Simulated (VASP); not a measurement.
A run of VASP 6.6.1 is set up as follows.

The input INCAR:

```
SYSTEM = W2N3
PREC     = Accurate       ! precision mode
ENCUT    = 520            ! plane-wave cutoff, eV
EDIFF    = 1E-6           ! SCF threshold, eV
ISMEAR   = 0              ! smearing method
SIGMA    = 0.15           ! smearing width, eV
LREAL    = .False.        ! projectors in reciprocal space
LASPH    = .True.         ! aspherical terms in the spheres
NELM     = 80             ! most SCF steps
ALGO     = Normal         ! electronic algorithm
ISIF     = 2              ! what is computed and relaxed
LWAVE    = .False.        ! write WAVECAR
LCHARG   = .False.        ! write CHGCAR
GGA      = PE             ! functional
IVDW     = 12             ! dispersion correction
NBANDS   = 54             ! bands
```

The input KPOINTS:

```
Automatic mesh
0
Gamma
  18 18 4
  0 0 0
```

The input POSCAR:

```
W2N3
1.0
    2.8946962408      0.0000000000      0.0000000000
   -1.4473481204      2.5068804808      0.0000000000
    0.0000000000      0.0000000000     16.5289312668
W N
4 6
Direct
    0.6666666667      0.3333333333      0.1546446963
    0.3333333333      0.6666666667      0.8453553037
    0.3333333333      0.6666666667      0.6546446963
    0.6666666667      0.3333333333      0.3453553037
    0.6666666667      0.3333333333      0.9182231591
    0.3333333333      0.6666666667      0.0817768409
    0.3333333333      0.6666666667      0.4182231591
    0.6666666667      0.3333333333      0.5817768409
    0.6666666667      0.3333333333      0.7500000000
    0.3333333333      0.6666666667      0.2500000000
```

Potentials or basis: VASP PAW PBE potentials, release 64 (W_sv, N).

Run with:

```console
$ cat potpaw_PBE.64/W_sv/POTCAR potpaw_PBE.64/N/POTCAR > POTCAR
$ mpirun -np 1 vasp_std > vasp.out
```

Predict the pressure.

-17.1 GPa.

Predict the largest force.

2.048 eV/Å.

Stress tensor (GPa, compression positive):
```
 -7.51   0.00   0.00
  0.00  -7.51   0.00
  0.00   0.00 -36.23
```

Caveat: the cell differs from its parent crystal (strain +0.000 along x and y, +0.080 along z); the stress differs along the axes, from -36 to -8 GPa; forces of over 1 eV/Å act on the atoms, so gaps and moduli don't describe the material at rest.

The PBE+D3(BJ) single point behind this (10 atoms in its input) took 20 min on one MPI rank of Intel Xeon Platinum 8259CL (Skylake/Cascade Lake). The host was shared with other jobs.
